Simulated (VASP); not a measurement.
A run of VASP 6.6.1 is set up as follows.

Contents of INCAR:

```
ALGO     = Fast           # electronic algorithm
EDIFF    = 1E-7           # SCF threshold, eV
ENCUT    = 520            # plane-wave cutoff, eV
GGA      = PE             # functional
ISIF     = 2              # what is computed and relaxed
ISMEAR   = 0              # smearing method
LASPH    = T              # aspherical terms in the spheres
LCHARG   = F              # write CHGCAR
LREAL    = F              # projectors in reciprocal space
LWAVE    = F              # write WAVECAR
NBANDS   = 13             # bands
NELM     = 80             # most SCF steps
PREC     = Accurate       # precision mode
SIGMA    = 0.15           # smearing width, eV
```

KPOINTS

```
k-points
0
Gamma
  22 22 22
```

File POSCAR:

```
AlCo
1.0
    2.7093072762      0.0000000000      0.0000000000
    0.0000000000      2.7093072762      0.0000000000
    0.0000000000      0.0000000000      2.9944975158
Al Co
1 1
Direct
    0.0000000000      0.0000000000      0.0000000000
    0.5000000000      0.5000000000      0.5000000000
```

Potentials or basis: VASP PAW PBE potentials, release 64 (Al, Co).

Run with:

```bash
$ cat potpaw_PBE.64/Al/POTCAR potpaw_PBE.64/Co/POTCAR > POTCAR
$ mpirun -np 1 vasp_std > vasp.out
```

Question: Predict the band gap on the k mesh.

Answer: Zero (bands 6 and 7 overlap by 2.65 eV).

Question: Estimate the pressure.

Answer: 12.0 GPa.

Stress tensor (GPa, compression positive):
```
16.32  0.00  0.00
 0.00 16.32  0.00
 0.00  0.00  3.26
```

Caveat: the cell differs from its parent crystal (strain -0.050 along x and y, +0.050 along z); the cell stands under pressure; the run has no spin polarisation. Spin polarisation is off, so any magnetic state and its effect on volume and gap are missing.

Timing: the PBE single point behind this (2 atoms in its input) took 2 min of wall time on one MPI rank of AMD EPYC 9R45 (Zen 5). The host was shared with other jobs.
